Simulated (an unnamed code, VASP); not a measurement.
# MoSeS: VASP beside the unnamed code

```xyz
3
Lattice="3.1497 0.0000 0.0000 -1.5749 2.7277 0.0000 0.0000 0.0000 24.5400" Properties=species:S:1:pos:R:3 pbc="T T T"
S     1.5749    0.9092   13.9102
Mo    0.0000    1.8185   15.4469
Se    1.5749    0.9092   17.1606
```

Alike in both runs: task single point; functional PBEsol; dispersion D3(BJ); k mesh 12 × 12 × 1; occupations gaussian, width 0.04 eV; no spin polarisation.

|  | VASP | unnamed code |
| --- | --- | --- |
| version | VASP 6.6.1 | unnamed code |
| potentials or method | VASP PAW PBE potentials, release 64 (S, Mo_sv, Se), cutoff 400 eV | scalar-relativistic, plane waves, PAW |
| valence electrons in the cell | 26 | 36 |

```csv
,VASP,unnamed code,unnamed code less VASP
gap on the k mesh at the Fermi level (eV),1.68,1.68,-0.003
least direct gap on the mesh (eV),1.90,1.89,-0.003
rms of the force components (eV/Å),0.032,0.028,-0.0042
```

VASP's potentials were made for PBE, not for PBEsol, and the unnamed code warns of the same on its side. Atom by atom the forces differ by 0.024 eV/Å (rms over components). VASP's potentials hold 26 valence electrons a cell and the unnamed code's 36, so a difference there can come from the potentials and not from the codes. The unnamed code's warnings: xc potential rough in thin density.

How long it took:

- unnamed code: 7.8 s of wall time on 2 threads of an Intel Xeon Platinum 8375C (Ice Lake), started by `dft run input.yaml --threads 2 --pin off --max-ram 5120MiB --backend cpu --events-out ev --progress --plain --runs-dir out`.

Each run was timed once on a shared host, so it is rough. A run may also have computed things that aren't shown. The unnamed code was a development build.
